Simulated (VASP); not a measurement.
# SnO in VASP: single point with PBE+D3(BJ)

Aim: the single point of SnO with PBE+D3(BJ).

All numbers are computed with VASP 6.6.1; they aren't measurements. Logs are shortened: lines on timing, memory, paths and dates and some standing lists are left out, and cuts for length are marked.

## (1) The cell of the first run

The cell holds a slab with vacuum, 8 atoms: a = 3.820 Å, b = 3.820 Å, c = 22.226 Å, α = 90.00°, β = 90.00°, γ = 90.00°.

## (2) Single point, PBE+D3(BJ) (layers slid over each other)

Contents of INCAR:

```
SYSTEM = SnO
ALGO = Normal
DIPOL = 0.5 0.5 0.403
EDIFF = 1E-6
ENCUT = 520
GGA = PE
IDIPOL = 3
ISIF = 2
ISMEAR = 0
IVDW = 12
LASPH = .TRUE.
LCHARG = .FALSE.
LDIPOL = .TRUE.
LREAL = .FALSE.
LWAVE = .FALSE.
NBANDS = 50
NELM = 80
PREC = Accurate
SIGMA = 0.05
```

Contents of KPOINTS:

```
k-points
0
G
  7 7 1
  0 0 0
```

Contents of POSCAR:

```
SnO
1.0
    3.8201636883      0.0000000000      0.0000000000
    0.0000000000      3.8201636883      0.0000000000
    0.0000000000      0.0000000000     22.2260802162
Sn O
4 4
Direct
    0.7500000000      0.2500000000      0.2024648501
    0.2500000000      0.7500000000      0.3087831971
    0.2500000000      1.1250000000      0.4977503906
    0.7500000000      0.6250000000      0.6040687375
    0.2500000000      0.2500000000      0.2556240236
    0.7500000000      0.7500000000      0.2556240236
    0.7500000000      1.1250000000      0.5509095640
    0.2500000000      0.6250000000      0.5509095640
```

Potentials or basis: VASP PAW PBE potentials, release 64 (Sn_d, O).

On the command line:

```sh
> cat potpaw_PBE.64/Sn_d/POTCAR potpaw_PBE.64/O/POTCAR > POTCAR
> mpirun -np 1 vasp_std > vasp.out
```

OUTCAR:

```text
SYSTEM = SnO
   EDIFF = 1E-6
   ENCUT = 520
   GGA = PE
   ISIF = 2
   ISMEAR = 0
   IVDW = 12
   LASPH = .TRUE.
   LREAL = .FALSE.
   NELM = 80
   PREC = Accurate
 IVDW          = 12

 ion  position               nearest neighbor table
   1  0.750  0.250  0.202-   5 2.25   6 2.25   6 2.25   5 2.25   2 3.59   2 3.59   2 3.59   2 3.59

   2  0.250  0.750  0.309-   5 2.25   6 2.25   5 2.25   6 2.25   1 3.59   1 3.59   1 3.59   1 3.59

   3  0.250  0.125  0.498-   7 2.25   8 2.25   8 2.25   7 2.25   4 3.59   4 3.59   4 3.59   4 3.59

   4  0.750  0.625  0.604-   7 2.25   8 2.25   7 2.25   8 2.25   3 3.59   3 3.59   3 3.59   3 3.59

   5  0.250  0.250  0.256-   1 2.25   2 2.25   2 2.25   1 2.25
   6  0.750  0.750  0.256-   1 2.25   2 2.25   1 2.25   2 2.25
   7  0.750  0.125  0.551-   3 2.25   3 2.25   4 2.25   4 2.25
   8  0.250  0.625  0.551-   3 2.25   3 2.25   4 2.25   4 2.25

  LATTYP: Found a simple tetragonal cell.
 ALAT       =     3.8201636883
 C/A-ratio  =     5.8180962989

  Lattice vectors:

 A1 = (   3.8201636883,   0.0000000000,   0.0000000000)
 A2 = (   0.0000000000,   3.8201636883,   0.0000000000)
 A3 = (   0.0000000000,   0.0000000000,  22.2260802162)

Analysis of symmetry for initial positions (statically):
=====================================================================
 Subroutine PRICEL returns:
 Original cell was already a primitive cell.

 Routine SETGRP: Setting up the symmetry group for a
 simple tetragonal supercell.

 Subroutine GETGRP returns: Found  4 space group operations
 (whereof  1 operations were pure point group operations)
 out of a pool of 16 trial point group operations.

The static configuration has the point symmetry C_1 .
 The point group associated with its full space group is C_2h.

Analysis of symmetry for dynamics (positions and initial velocities):
=====================================================================
 Subroutine PRICEL returns:
 Original cell was already a primitive cell.

 Routine SETGRP: Setting up the symmetry group for a
 simple tetragonal supercell.

 Subroutine GETGRP returns: Found  4 space group operations
 (whereof  1 operations were pure point group operations)
 out of a pool of 16 trial point group operations.

The dynamic configuration has the point symmetry C_1 .
 The point group associated with its full space group is C_2h.

 Subroutine INISYM returns: Found  4 space group operations
 (whereof  1 operations are pure point group operations),
 and found     1 'primitive' translations

----------------------------------------------------------------------------------------

                                     Primitive cell

  volume of cell :     324.3596

  direct lattice vectors                    reciprocal lattice vectors
     3.820163688  0.000000000  0.000000000     0.261768888  0.000000000  0.000000000
     0.000000000  3.820163688  0.000000000     0.000000000  0.261768888  0.000000000
     0.000000000  0.000000000 22.226080216     0.000000000  0.000000000  0.044992189

  length of vectors
     3.820163688  3.820163688 22.226080216     0.261768888  0.261768888  0.044992189

  position of ions in fractional coordinates (direct lattice)
     0.750000000  0.250000000  0.202464850
     0.250000000  0.750000000  0.308783197
     0.250000000  0.125000000  0.497750391
     0.750000000  0.625000000  0.604068738
     0.250000000  0.250000000  0.255624024
     0.750000000  0.750000000  0.255624024
     0.750000000  0.125000000  0.550909564
     0.250000000  0.625000000  0.550909564

  ion indices of the primitive-cell ions
   primitive index   ion index
                 1           1
                 2           2
                 3           3
                 4           4
                 5           5
                 6           6
                 7           7
                 8           8

----------------------------------------------------------------------------------------

 KPOINTS: k-points

Automatic generation of k-mesh.
 Grid dimensions read from file:
 generate k-points for:    7    7    1

 Generating k-lattice:

  Cartesian coordinates                     Fractional coordinates (reciprocal lattice)
     0.037395555  0.000000000  0.000000000     0.142857143  0.000000000  0.000000000
     0.000000000  0.037395555  0.000000000     0.000000000  0.142857143  0.000000000
     0.000000000  0.000000000  0.044992189     0.000000000  0.000000000  1.000000000

  Length of vectors
     0.037395555  0.037395555  0.044992189

  Shift w.r.t. Gamma in fractional coordinates (k-lattice)
     0.000000000  0.000000000  0.000000000

 Subroutine IBZKPT returns following result:
 ===========================================

 Found     16 irreducible k-points:

 Following reciprocal coordinates:
            Coordinates               Weight
  0.000000  0.000000  0.000000      1.000000
  0.142857  0.000000  0.000000      2.000000
  0.000000  0.142857  0.000000      2.000000
  0.285714  0.000000  0.000000      2.000000
  0.000000  0.285714  0.000000      2.000000
  0.428571  0.000000  0.000000      2.000000
[... 8 lines left out ...]
 -0.285714  0.428571  0.000000      4.000000
  0.428571  0.428571  0.000000      4.000000
   k-points           NKPTS =     16   k-points in BZ     NKDIM =     16   number of bands    NBANDS=     50
   number of dos      NEDOS =    301   number of ions     NIONS =      8
   total plane-waves  NPLWV = 131712
   dimension x,y,z NGX =    28 NGY =   28 NGZ =  168
   dimension x,y,z NGXF=    56 NGYF=   56 NGZF=  336
   ions per type =               4   4
   NGX,Y,Z   is equivalent  to a cutoff of  12.19, 12.19, 12.57 a.u.
   NGXF,Y,Z  is equivalent  to a cutoff of  24.37, 24.37, 25.13 a.u.
 SYSTEM =  SnO
   PREC   = accura    normal or accurate (medium, high low for compatibility)
   ISTART =      0    job   : 0-new  1-cont  2-samecut
   ICHARG =      2    charge: 1-file 2-atom 10-const
   ISPIN  =      1    spin polarized calculation?
   LNONCOLLINEAR =      F non collinear calculations
   LSORBIT =      F    spin-orbit coupling
   LASPH  =      T    aspherical Exc in radial PAW
   ENCUT  =  520.0 eV  38.22 Ry    6.18 a.u.   7.10  7.10 41.33*2*pi/ulx,y,z
   NELM   =     80;   NELMIN=  2; NELMDL= -5     # of ELM steps
   EDIFF  = 0.1E-05   stopping-criterion for ELM
   LREAL  =      F    real-space projection
   EDIFFG = 0.1E-04   stopping-criterion for IOM
   NSW    =      0    number of steps for IOM
   IBRION =     -1    ionic relax: 0-MD 1-quasi-New 2-CG
   NFREE  =      0    steps in history (QN), initial steepest desc. (CG)
   ISIF   =      2    stress and relaxation
   ISYM   =      2    0-nonsym 1-usesym 2-fastsym
   POTIM  = 0.5000    time-step for ionic-motion
   TEBEG  =    0.0;   TEEND  =   0.0 temperature during run
   PSTRESS=    0.0 pullay stress
   NELECT =      80.0000    total number of electrons
   NUPDOWN=      -1.0000    fix difference up-down
   EMIN   =  10.00;   EMAX   =-10.00  energy-range for DOS
   EFERMI =   0.00;   METHOD = LEGACY
   ISMEAR =     0;   SIGMA  =   0.05  broadening in eV -4-tet -1-fermi 0-gaus
   EFERMI_NEDOS =   21; number of points for ismear=-14 and -15
   IALGO  =     38    algorithm
   IMIX   =      4    mixing-type and parameters
     AMIX     =   0.40;   BMIX     =  1.00
     AMIX_MAG =   1.60;   BMIX_MAG =  1.00
  volume/ion in A,a.u.               =      40.54       273.61
  Fermi-wavevector in a.u.,A,eV,Ry     =   1.026666  1.940118 14.341129  1.054043
  Thomas-Fermi vector in A             =   2.160571
   LORBIT       =      0    0 simple, 1 ext, 2 COOP (PROOUT), +10 PAW based schemes
   GGA     = PE    functional components
   LHFCALC =     F    Hartree Fock is set to
   AEXX    =    0.0000 exact exchange contribution
   IVDW    =    12    specifies the selected vdW correction
   LEPSILON=     F    determine dielectric tensor
   LRPA    =     F    only Hartree local field effects (RPA)
 non-spin polarized calculation
 Gauss-broadening in eV      SIGMA  =   0.05
  energy-cutoff  :      520.00
  volume of cell :      324.36
 maximum number of plane-waves:      8769
   NGX = 15   NGY = 15   NGZ = 83

 dipolmoment           0.000000      0.000000      0.000026 electrons x Angstroem

 number of electron      79.9999970 magnetization

 dipolmoment           0.000000      0.000000     -0.000012 electrons x Angstroem

 Free energy of the ion-electron system (eV)
  ---------------------------------------------------
  ext. energy  EPLUGINS =         0.00000000
  ---------------------------------------------------
  free energy    TOTEN  =       -45.16475581 eV

  energy without entropy =      -45.16475581  energy(sigma->0) =      -45.16475581

 E-fermi :   0.0543     XC(G=0):  -5.3256

 val. band max:       -0.2028520946   @ k =   0.1429   0.0000   0.0000
 cond. band min:       2.2624026091   @ k =   0.4286   0.0000   0.0000
 fundamental gap:      2.4652547037
 Fermi energy:         0.0543140912

 k-point     1 :       0.0000    0.0000    0.0000
  band No.  band energies     occupation
      1     -21.0520      2.00000
      2     -21.0519      2.00000
      3     -20.6914      2.00000
      4     -20.6913      2.00000
      5     -20.6539      2.00000
      6     -20.6535      2.00000
[... 42 lines left out ...]
     49       5.2148      0.00000
     50       5.2314      0.00000

 k-point     2 :       0.1429    0.0000    0.0000
  band No.  band energies     occupation
      1     -21.0430      2.00000
      2     -21.0430      2.00000
      3     -20.6920      2.00000
      4     -20.6919      2.00000
      5     -20.6553      2.00000
      6     -20.6549      2.00000
[... 734 lines left out ...]
 k-point    16 :       0.4286    0.4286    0.0000
  band No.  band energies     occupation
      1     -20.9928      2.00000
      2     -20.9927      2.00000
      3     -20.9789      2.00000
      4     -20.9787      2.00000
      5     -20.6584      2.00000
      6     -20.6583      2.00000
[... 42 lines left out ...]
     49       6.2552      0.00000
     50       6.3219      0.00000

------------------------ aborting loop because EDIFF is reached ----------------------------------------

 vacuum level on the upper side and lower side of the slab       (xc-potential included)        -0.245        -0.244

 Edisp (eV)   -1.23778

 E8    (eV) :    -0.5473

  FORCE on cell =-STRESS in cart. coord.  units (eV):
  Direction    XX          YY          ZZ          XY          YZ          ZX
  --------------------------------------------------------------------------------------
  -------------------------------------------------------------------------------------
  Total       0.17651     0.24615    -0.02676     0.00000     0.17687     0.00000
  in kB       0.87188     1.21584    -0.13216     0.00000     0.87364     0.00000
  external pressure =        0.65 kB  Pullay stress =        0.00 kB

 VOLUME and BASIS-vectors are now :
 -----------------------------------------------------------------------------
  energy-cutoff  :      520.00
  volume of cell :      324.36
      direct lattice vectors                 reciprocal lattice vectors
     3.820163688  0.000000000  0.000000000     0.261768888  0.000000000  0.000000000
     0.000000000  3.820163688  0.000000000     0.000000000  0.261768888  0.000000000
     0.000000000  0.000000000 22.226080216     0.000000000  0.000000000  0.044992189

 POSITION                                       TOTAL-FORCE (eV/Angst)
 -----------------------------------------------------------------------------------
      2.86512      0.95504      4.50000         0.000000     -0.003332     -0.082214
      0.95504      2.86512      6.86304         0.000000     -0.019302      0.123859
      0.95504      0.47752     11.06304         0.000000      0.019302     -0.123859
      2.86512      2.38760     13.42608         0.000000      0.003332      0.082214
      0.95504      0.95504      5.68152         0.000000     -0.016656      0.005877
      2.86512      2.86512      5.68152         0.000000      0.006576      0.006568
      2.86512      0.47752     12.24456         0.000000     -0.006576     -0.006568
      0.95504      2.38760     12.24456         0.000000      0.016656     -0.005877
 -----------------------------------------------------------------------------------
    total drift:                                0.000000     -0.000000     -0.000536

  FREE ENERGIE OF THE ION-ELECTRON SYSTEM (eV)
  ---------------------------------------------------
  free  energy   TOTEN  =       -46.4025385794 eV

  energy  without entropy=      -46.4025385794  energy(sigma->0) =      -46.40253858

 vacuum level on the upper side and lower side of the slab         4.765         4.767
```

Run time: 4.8 min. Hardware: 1 thread of Intel Xeon Platinum 8488C (Sapphire Rapids), shared host; peak memory 0.44 GiB.

What came out:

| Quantity | Value |
| --- | --- |
| Free energy | -46.4025 eV |
| Largest force | 0.125 eV/Å |
| Band gap on the k mesh | 2.47 eV (least direct gap 2.57 eV) |
| Dispersion energy per atom | -0.155 eV |

Forces on the atoms (eV/Å):
```
Sn   0.000 -0.003 -0.082
Sn   0.000 -0.019  0.124
Sn   0.000  0.019 -0.124
Sn   0.000  0.003  0.082
O    0.000 -0.017  0.006
O    0.000  0.007  0.007
O    0.000 -0.007 -0.007
O    0.000  0.017 -0.006
```

Levels at points of the mesh, in eV from the valence-band top:
```csv
k point,band 36,band 37,band 38,band 39,band 40,band 41,band 42,band 43,band 44,band 45
"(0.00, 0.00, 0.00)",-1.94,-1.94,-1.94,-0.60,-0.03,2.54,2.87,2.87,3.80,4.87
```

Caveat: the cell differs from its parent crystal (layers slid over each other); spin-orbit coupling is left out, which moves the levels of the heavy elements.
